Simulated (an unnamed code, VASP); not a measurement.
CrGe3: VASP beside the unnamed code

```
CELL_PARAMETERS angstrom
5.46267 0.00000 0.00000
-2.73134 4.73081 0.00000
0.00000 0.00000 2.81617
ATOMIC_POSITIONS crystal
Cr 0.00000 0.00000 0.50000
Ge 0.50000 0.00000 0.50000
Ge 0.00000 0.50000 0.50000
Ge 0.50000 0.50000 0.50000
```

Alike in both runs: functional PBE; k mesh 6 × 6 × 4; occupations gaussian, width 0.1 eV; collinear spin.

The unnamed code relaxed the structure, and its values are those at the end. VASP's run is a single point on that final structure, the one shown.

|  | VASP | unnamed code |
| --- | --- | --- |
| version | VASP 6.6.1 | unnamed code |
| potentials or method | VASP PAW PBE potentials, release 64 (Cr_pv, Ge_d) | scalar-relativistic, plane waves, PAW |
| plane-wave cutoff (eV) | 520 | 420 |
| valence electrons in the cell | 54 | 56 |

The unnamed code gave:

- gap on the k mesh at the Fermi level (eV): none
- pressure (GPa): 0.1
- net moment per atom (μB): 0.78
- size of the moment on the site where the two differ most (μB): 3.04

What did VASP give for the same quantities?

gap on the k mesh at the Fermi level (eV): none; pressure (GPa): 0.1; net moment per atom (μB): 0.79; size of the moment on the site where the two differ most (μB): 3.09.

Site moments also hang on the region over which each program counts them. A gap of «none» marks a metal or a gap that the smearing closes. The functional is the same, so the differences come from potentials, cutoffs and numerics. VASP's potentials hold 54 valence electrons a cell and the unnamed code's 56, so a difference there can come from the potentials and not from the codes.

The k mesh is coarse, so the values compare programs but aren't converged.

How long it took:

- unnamed code: 5.2 min of wall time on 1 thread of an Intel Xeon at 2.5 GHz (Skylake/Cascade Lake), started by `dft run input.yaml --threads 1 --pin off --max-ram 2560MiB --backend cpu --events-out ev --progress --plain --runs-dir out`.

Each time is that of a single run on a host shared with other jobs, which can slow it. The unnamed code's time covers its whole relaxation, of 19 steps. The unnamed code was a development build.
